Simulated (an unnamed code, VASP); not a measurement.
Bi: VASP beside the unnamed code

```
Bi
1.0
     2.26750    1.30914    3.93800
    -2.26750    1.30914    3.93800
     0.00000   -2.61828    3.93800
Bi
2
Cartesian
  0.0000 0.0000 9.0495
  0.0000 0.0000 2.7645
```

Alike in both runs: functional r2SCAN; k mesh 7 × 7 × 7; occupations fermi-dirac, width 0.05 eV; non-collinear spin, spin-orbit coupling.

|  | VASP | unnamed code |
| --- | --- | --- |
| version | VASP 6.6.1 | unnamed code |
| potentials or method | VASP PAW PBE potentials, release 64 (Bi_d) | unnamed-code PAW |
| plane-wave cutoff (eV) | 520 | 500 |
| valence electrons in the cell | 30 | 30 |
| task | single point | band structure |

```tsv
	VASP	unnamed code	unnamed code less VASP
pressure (GPa)	2.0	2.1	+0.12
rms of the force components (eV/Å)	0.001	0.014	+0.0130
```

VASP's potentials were made for PBE, not for r2SCAN. Atom by atom the forces differ by 0.013 eV/Å (rms over components).

Run times:

|  | VASP | unnamed code |
| --- | --- | --- |
| wall time | not given | 43 s |
| run on | 1 core | 2 threads |
| processor | Intel Xeon 6975P-C (Granite Rapids) | Intel Xeon Platinum 8488C (Sapphire Rapids) |
| launch command | `mpirun -np 1 vasp_ncl > vasp.out` | `dft run input.yaml --threads 2 --pin off --max-ram 5632MiB --backend cpu --events-out ev --progress --plain --runs-dir out` |

Each run was timed once on a host shared with other jobs, which can slow it. A time includes anything else that the run computed. The unnamed code was a development build. These times show the scale of the cost.
